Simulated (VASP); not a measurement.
A run of VASP 6.6.1 is set up as follows.

The input INCAR:

```
SYSTEM = Sn3SbSe
PREC = Accurate ; ENCUT = 600
EDIFF = 1E-6 ; ISMEAR = 0
SIGMA = 0.1 ; LREAL = .FALSE.
LASPH = .TRUE. ; NELM = 80
ALGO = Normal ; ISIF = 3
LWAVE = .FALSE. ; LCHARG = .FALSE.
GGA = PE ; IBRION = 2
NSW = 100 ; EDIFFG = -0.01
```

Contents of KPOINTS:

```
Automatic mesh
0
G
  8 8 8
  0 0 0
```

POSCAR

```
Sn3SbSe
1.0
    5.7015776126      0.0000000000      0.0000000000
    0.0000000000      5.7015776126      0.0000000000
    0.0000000000      0.0000000000      5.7015776126
Sn Sb Se
3 1 1
Direct
    0.0000000000      0.5000000000      0.5000000000
    0.5000000000      0.0000000000      0.5000000000
    0.5000000000      0.5000000000      0.0000000000
    0.5000000000      0.5000000000      0.5000000000
    0.0000000000      0.0000000000      0.0000000000
```

Potentials or basis: VASP PAW PBE potentials, release 64 (Sn_d, Sb, Se).

Launch:

```bash
$ cat potpaw_PBE.64/Sn_d/POTCAR potpaw_PBE.64/Sb/POTCAR potpaw_PBE.64/Se/POTCAR > POTCAR
$ mpirun -np 1 vasp_std > vasp.out
```

Problem. Predict the relaxed volume.

Solution. 38.33 Å³/atom.

Problem. Predict the band gap on the k mesh.

Solution. Zero (an odd number of electrons rules out a gap without spin polarisation).

Problem. Predict the space group after relaxing (to 0.1 Å).

Solution. Pm-3m (No. 221).

Problem. What does it give for the relaxed cell?

Solution. a = 5.766 Å, b = 5.766 Å, c = 5.766 Å, α = 90.00°, β = 90.00°, γ = 90.00°.

Step by step:
```csv
step,energy change (eV),largest force (eV/Å),pressure (GPa),volume (Å³)
1,0.0000,0.0000,1.01,185.35
2,-0.0188,0.0000,0.00,191.67
```

Caveat: spin-orbit coupling is left out, which moves the levels of the heavy elements.

Run time: the PBE cell relaxation behind this (5 atoms in its input) took 2.8 min on one MPI rank of Intel Xeon 6975P-C (Granite Rapids). The host was shared with other jobs, which can slow a run.
